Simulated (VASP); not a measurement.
A run of VASP 6.6.1 is set up as follows.

INCAR

```
PREC     = Accurate       # precision mode
ENCUT    = 520            # plane-wave cutoff, eV
EDIFF    = 1E-6           # SCF threshold, eV
ISMEAR   = 0              # smearing method
SIGMA    = 0.01           # smearing width, eV
LREAL    = Auto         
LASPH    = True           # aspherical terms in the spheres
NELM     = 100            # most SCF steps
ALGO     = Normal         # electronic algorithm
ISIF     = 2              # what is computed and relaxed
LWAVE    = False          # write WAVECAR
LCHARG   = False          # write CHGCAR
GGA      = PE             # functional
NBANDS   = 120            # bands
```

File KPOINTS:

```
Automatic mesh
0
Gamma
  2 2 2
  0.5 0.5 0.5
```

File POSCAR:

```
SiO2
1.0
    2.5526897520     -4.4213883464      5.5850507656
    2.5526897520     -4.4213883464     -5.5850507656
    7.6580692560      4.4213883464      0.0000000000
Si O
12 24
Direct
    0.8333333333      0.1666666667      0.5000000000
    0.3333333333      0.6666666667      0.5000000000
    0.0833333333      0.4166666667      0.0000000000
    0.5833333333      0.9166666667      0.0000000000
    0.5416666667      0.2083333333      0.2500000000
    0.0416666667      0.7083333333      0.2500000000
    0.7916666667      0.4583333333      0.7500000000
    0.2916666667      0.9583333333      0.7500000000
    0.6250000000      0.6250000000      0.2500000000
    0.1250000000      0.1250000000      0.2500000000
    0.8750000000      0.8750000000      0.7500000000
    0.3750000000      0.3750000000      0.7500000000
    0.6560148340      0.1560148340      0.3959901107
    0.1560148340      0.6560148340      0.3959901107
    0.9060148340      0.4060148340      0.8959901107
    0.4060148340      0.9060148340      0.8959901107
    0.5726815006      0.7393481673      0.1040098893
    0.0726815006      0.2393481673      0.1040098893
    0.8226815006      0.9893481673      0.6040098893
    0.3226815006      0.4893481673      0.6040098893
    0.3333333333      0.1666666667      0.2919802214
    0.8333333333      0.6666666667      0.2919802214
    0.5833333333      0.4166666667      0.7919802214
    0.0833333333      0.9166666667      0.7919802214
    0.5939851660      0.0939851660      0.1040098893
    0.0939851660      0.5939851660      0.1040098893
    0.8439851660      0.3439851660      0.6040098893
    0.3439851660      0.8439851660      0.6040098893
    0.0106518327      0.1773184994      0.3959901107
    0.5106518327      0.6773184994      0.3959901107
    0.2606518327      0.4273184994      0.8959901107
    0.7606518327      0.9273184994      0.8959901107
    0.5833333333      0.4166666667      0.2080197786
    0.0833333333      0.9166666667      0.2080197786
    0.8333333333      0.6666666667      0.7080197786
    0.3333333333      0.1666666667      0.7080197786
```

Potentials or basis: VASP PAW PBE potentials, release 64 (Si, O).

Run with:

```bash
$ cat potpaw_PBE.64/Si/POTCAR potpaw_PBE.64/O/POTCAR > POTCAR
$ mpirun -np 1 vasp_std > vasp.out
```

Question: Predict the largest force.

Answer: 0.011 eV/Å.

Question: Estimate the band gap on the k mesh.

Answer: 6.34 eV.

Forces on the atoms (eV/Å):
```
Si   0.000  0.000  0.000
Si   0.000  0.000  0.000
Si   0.000  0.000  0.000
Si   0.000  0.000  0.000
Si   0.000  0.000  0.000
Si   0.000  0.000  0.000
Si   0.000  0.000  0.000
Si   0.000  0.000  0.000
Si   0.000  0.000  0.000
Si   0.000  0.000  0.000
Si   0.000  0.000  0.000
Si   0.000  0.000  0.000
O    0.000 -0.011  0.001
O    0.000 -0.011  0.001
O    0.000 -0.011  0.001
O    0.000 -0.011  0.001
O    0.009 -0.005 -0.001
O    0.009 -0.005 -0.001
O    0.009 -0.005 -0.001
O    0.009 -0.005 -0.001
O   -0.008 -0.005  0.000
O   -0.008 -0.005  0.000
O   -0.008 -0.005  0.000
O   -0.008 -0.005  0.000
O    0.000  0.011  0.001
O    0.000  0.011  0.001
O    0.000  0.011  0.001
O    0.000  0.011  0.001
O   -0.009  0.005 -0.001
O   -0.009  0.005 -0.001
O   -0.009  0.005 -0.001
O   -0.009  0.005 -0.001
O    0.008  0.005  0.000
O    0.008  0.005  0.000
O    0.008  0.005  0.000
O    0.008  0.005  0.000
```

Caveat: a shifted mesh leaves out Γ, where band edges can lie. A k mesh can miss the band edges.

Run time: the PBE single point behind this (36 atoms in its input) took 3.4 min on one MPI rank of Intel Xeon Platinum 8488C (Sapphire Rapids). The host was shared with other jobs, which can slow a run.
